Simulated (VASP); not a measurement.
# Li (P6_3/mmc) in VASP: settings compared, part 2 of 2

VASP 6.6.1. Earlier steps stand in the parts before.

## 3. Single point, PBE

Input file INCAR:

```
PREC = Accurate
ENCUT = 750
EDIFF = 1E-6
ISMEAR = -1
SIGMA = 0.064
LREAL = False
LASPH = True
NELM = 120
ALGO = Normal
ISIF = 2
LWAVE = False
LCHARG = True
GGA = PE
LELF = True
LVHAR = True
NBANDS = 14
NELECT = 12.5
GGA_COMPAT = False
```

Input file KPOINTS:

```
regular mesh
0
Gamma
  6 6 2
```

Input file POSCAR:

```
Li
1.0
    3.0343856762      0.0000000000      0.0000000000
   -1.5171928381      2.6278550805      0.0000000000
    0.0000000000      0.0000000000     10.2162076700
Li
4
Direct
    0.0000000000      0.0000000000      0.0000000000
    0.3333333333      0.6666666667      0.2500000000
    0.0000000000      0.0000000000      0.5000000000
    0.6666666667      0.3333333333      0.7500000000
```

Potentials or basis: VASP PAW PBE potentials, release 64 (Li_sv).

Command:

```console
> cat potpaw_PBE.64/Li_sv/POTCAR > POTCAR
> mpirun -np 1 vasp_std > vasp.out
```

OUTCAR:

```text
PREC = Accurate
   ENCUT = 750
   EDIFF = 1E-6
   ISMEAR = -1
   LREAL = False
   LASPH = True
   NELM = 120
   ISIF = 2
   GGA = PE
   NELECT = 12.5

 ion  position               nearest neighbor table
   1  0.000  0.000  0.000-
   2  0.333  0.667  0.250-
   3  0.000  0.000  0.500-
   4  0.667  0.333  0.750-

[... 424 lines left out ...]
------------------------ aborting loop because EDIFF is reached ----------------------------------------

  FORCE on cell =-STRESS in cart. coord.  units (eV):
  Direction    XX          YY          ZZ          XY          YZ          ZX
  --------------------------------------------------------------------------------------
  -------------------------------------------------------------------------------------
  Total        1.6995942      1.6995942      0.4622377      0.0000000      0.0000000     -0.0000000
  in kB       33.4267327     33.4267327      9.0910501      0.0000000      0.0000000     -0.0000000
  external PRESSURE =      25.3148385 kB  Pullay stress =       0.0000000 kB

 VOLUME and BASIS-vectors are now :
 -----------------------------------------------------------------------------
  energy-cutoff  :      750.00
  volume of cell :       81.46
      direct lattice vectors                 reciprocal lattice vectors
     3.034385676  0.000000000  0.000000000     0.329555998  0.190269244  0.000000000
    -1.517192838  2.627855080  0.000000000     0.000000000  0.380538488  0.000000000
     0.000000000  0.000000000 10.216207670     0.000000000  0.000000000  0.097883680

 POSITION                                       TOTAL-FORCE (eV/Angst)
 -----------------------------------------------------------------------------------
      0.00000      0.00000      0.00000         0.000000      0.000000      0.000000
     -0.00000      1.75190      2.55405         0.000000     -0.000000     -0.000000
      0.00000      0.00000      5.10810        -0.000000      0.000000      0.000000
      1.51719      0.87595      7.66216         0.000000      0.000000     -0.000000
 -----------------------------------------------------------------------------------
    total drift:                                0.000000     -0.000000      0.000000

  FREE ENERGIE OF THE ION-ELECTRON SYSTEM (eV)
  ---------------------------------------------------
  free  energy   TOTEN  =        -7.2981470921 eV

  energy  without entropy=       -7.2715326298  energy(sigma->0) =       -7.28483986
```

stdout:

```text
POSCAR found type information on POSCAR Li
 POSCAR found :  1 types and       4 ions
 scaLAPACK will be used
 LDA part: xc-table for (Slater+PW92), standard interpolation
 POSCAR, INCAR and KPOINTS ok, starting setup
 FFT: planning ... GRIDC
 FFT: planning ... GRID_SOFT
 FFT: planning ... GRID
 WAVECAR not read
 entering main loop
 the old and the new charge density differ
 old charge density:    12.00000 new   12.50000
    0.703E-01
```

Wall time 40 s (1 thread of Intel Xeon 8259CL, shared host); peak memory 0.25 GiB.

What came out:

```yaml
Free_energy: -7.2981 eV
```

Caveat: the k points lie up to 0.40 Å⁻¹ apart; the cell carries a net charge on a neutralising background, which shifts energy and pressure; the cell is charged against a uniform background, so pressure and absolute levels hang on convention.

## 4. Single point, PBE

Input file INCAR:

```
PREC = Accurate
ENCUT = 750
EDIFF = 1E-6
ISMEAR = -1
SIGMA = 0.45
LREAL = F
LASPH = T
NELM = 120
ALGO = Normal
ISIF = 2
LWAVE = F
LCHARG = F
GGA = PE
NBANDS = 14
GGA_COMPAT = F
```

KPOINTS is that of step 3.

POSCAR is that of step 3.

Command:

```console
> cat potpaw_PBE.64/Li_sv/POTCAR > POTCAR
> mpirun -np 1 vasp_std > vasp.out
```

Run time: 42 s. Hardware: 1 thread of Intel Xeon 8259CL, shared host; peak memory 0.25 GiB.

The run converged. Its results:

```yaml
Free_energy: -8.2050 eV
Pressure: 0.2 GPa
Band_gap_on_the_k_mesh: zero (bands 6 and 7 overlap by 4.16 eV)
```

Stress tensor (GPa, compression positive):
```
 0.54  0.00  0.00
 0.00  0.54  0.00
 0.00  0.00 -0.46
```

Levels at points of the mesh, in eV from the Fermi level:
```csv
k point,band 3,band 4,band 5,band 6,band 7,band 8,band 9,band 10
"(0.00, 0.00, 0.00)",-46.48,-46.47,-3.52,-2.45,-2.45,-0.12,2.70,7.53
"(0.50, 0.00, 0.00)",-46.47,-46.47,0.06,0.59,0.77,1.34,3.42,3.48
"(0.00, 0.00, 0.50)",-46.48,-46.48,-3.25,-3.25,-1.17,-1.17,4.39,4.39
"(0.50, 0.00, 0.50)",-46.47,-46.47,0.23,0.23,1.13,1.13,3.72,3.72
```

Caveat: the k points lie up to 0.40 Å⁻¹ apart, too coarse for converged energies and pressures of a metal; so wide a smearing shifts energies and pressures.

## 5. Single point, PBE

Input file INCAR:

```
SYSTEM = Li
  PREC = Accurate
  ENCUT = 750
  EDIFF = 1E-6
  ISMEAR = 1
  SIGMA = 0.21
  LREAL = .False.
  LASPH = .True.
  NELM = 120
  ALGO = Normal
  ISIF = 2
  LWAVE = .False.
  LCHARG = .False.
  GGA = PE
  NBANDS = 14
  GGA_COMPAT = .False.
```

Input file KPOINTS:

```
regular mesh
0
Gamma
  6 6 2
  0 0 0
```

POSCAR is that of step 4.

Command:

```console
> cat potpaw_PBE.64/Li_sv/POTCAR > POTCAR
> mpirun -np 1 vasp_std > vasp.out
```

Wall time 46 s (1 thread of Intel Xeon 8259CL, shared host); peak memory 0.25 GiB.

The run converged. Its results:

```yaml
Free_energy: -7.6013 eV
Pressure: -0.2 GPa
Band_gap_on_the_k_mesh: zero (bands 6 and 7 overlap by 4.15 eV)
```

Stress tensor (GPa, compression positive):
```
 0.69  0.00  0.00
 0.00  0.69  0.00
 0.00  0.00 -1.97
```

Levels at points of the mesh, in eV from the Fermi level:
| k point | band 2 | band 3 | band 4 | band 5 | band 6 | band 7 | band 8 | band 9 | band 10 | band 11 |
| --- | --- | --- | --- | --- | --- | --- | --- | --- | --- | --- |
| (0.00, 0.00, 0.00) | -46.47 | -46.47 | -46.46 | -3.51 | -2.44 | -2.44 | -0.11 | 2.71 | 7.54 | 7.54 |
| (0.50, 0.00, 0.00) | -46.46 | -46.45 | -46.45 | 0.06 | 0.60 | 0.77 | 1.35 | 3.43 | 3.49 | 4.95 |
| (0.00, 0.00, 0.50) | -46.47 | -46.46 | -46.46 | -3.24 | -3.24 | -1.16 | -1.16 | 4.39 | 4.39 | 11.24 |
| (0.50, 0.00, 0.50) | -46.46 | -46.45 | -46.45 | 0.24 | 0.24 | 1.14 | 1.14 | 3.73 | 3.73 | 4.58 |

Caveat: the k points lie up to 0.40 Å⁻¹ apart, too coarse for converged energies and pressures of a metal.

## 6. Summary

```tsv
level	smearing	gap on the mesh (eV)	pressure (GPa)
PBEsol	methfessel-paxton 0.36 eV	none	-0.2
PBE	fermi-dirac 0.45 eV	none	0.2
PBE	methfessel-paxton 0.21 eV	none	-0.2
```

Alike in all rows: task single point; potentials or basis VASP PAW PBE potentials, release 64 (Li_sv); no spin polarisation; cell as given; k mesh 6 × 6 × 2; cutoff (eV) 750.

Caveats: all runs use coarse meshes; the PAW data sets were made with another functional, which shifts forces and pressure a little (at least some runs); so wide a smearing shifts energies and pressures (at least some runs).

Absolute energies hang on the potentials; compare differences alone.
